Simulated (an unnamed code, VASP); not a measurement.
# Y: VASP beside the unnamed code

The input INCAR:

```
SYSTEM = Y
PREC = Accurate
ENCUT = 520
EDIFF = 1E-6
ISMEAR = -1
SIGMA = 0.1
LREAL = .FALSE.
LASPH = .TRUE.
NELM = 60
ALGO = Normal
ISIF = 2
LWAVE = .FALSE.
LCHARG = .TRUE.
GGA = PE
LELF = .TRUE.
LVHAR = .TRUE.
NBANDS = 18
```

Contents of KPOINTS:

```
regular mesh
0
G
  11 11 11
  0 0 0
```

Contents of POSCAR:

```
Y
1.0
    0.0000000000      2.8525250456      2.8525250456
    2.8525250456      0.0000000000      2.8525250456
    2.8525250456      2.8525250456      0.0000000000
Y
2
Direct
   -0.1250000000     -0.1250000000     -0.1250000000
    0.1250000000      0.1250000000      0.1250000000
```

Input for the unnamed code:

```yaml
crystal:
  lattice:
    - [0.0, 2.8525250456, 2.8525250456]
    - [2.8525250456, 0.0, 2.8525250456]
    - [2.8525250456, 2.8525250456, 0.0]
  atoms:
    - { symbol: "Y", position: [-0.125, -0.125, -0.125] }
    - { symbol: "Y", position: [0.125, 0.125, 0.125] }
kpoints:
  mp_grid: { grid: [11, 11, 11] }
scf:
  occupations: { method: fermi_dirac, width: 0.1 }
hamiltonian:
  xc: pbe
  pseudopotentials: { kind: paw }
output:
  forces: true
  stress: true
  eigenvalues: true
  populations: true
  write_density: true
  write_potential: true
  elf: true
  volumetric_format: npy
```

Change from the starting cell: volume scaled by 0.52, PAW files.

Alike in both runs: task single point; functional PBE; k mesh 11 × 11 × 11; occupations fermi-dirac, width 0.1 eV; no spin polarisation.

|  | VASP | unnamed code |
| --- | --- | --- |
| version | VASP 6.6.1 | unnamed code |
| potentials or method | VASP PAW PBE potentials, release 64 (Y_sv) | PAW with the unnamed code's default frozen-core files, scalar-relativistic |
| plane-wave cutoff (eV) | 520 | 420 |
| valence electrons in the cell | 22 | 22 |

|  | VASP | unnamed code | unnamed code less VASP |
| --- | --- | --- | --- |
| pressure (GPa) | 20.6 | 20.5 | -0.14 |

Time and hardware:

- unnamed code: 3.1 s of wall time on 1 thread of an Arm Neoverse V1, started by `dft run input.yaml --threads 1 --pin off --max-ram 2048MiB --backend cpu --events-out ev --progress --plain --runs-dir out`.

Each time is that of a single run on a host shared with other jobs, which can slow it. A time includes anything else that the run computed. The unnamed code was a development build.
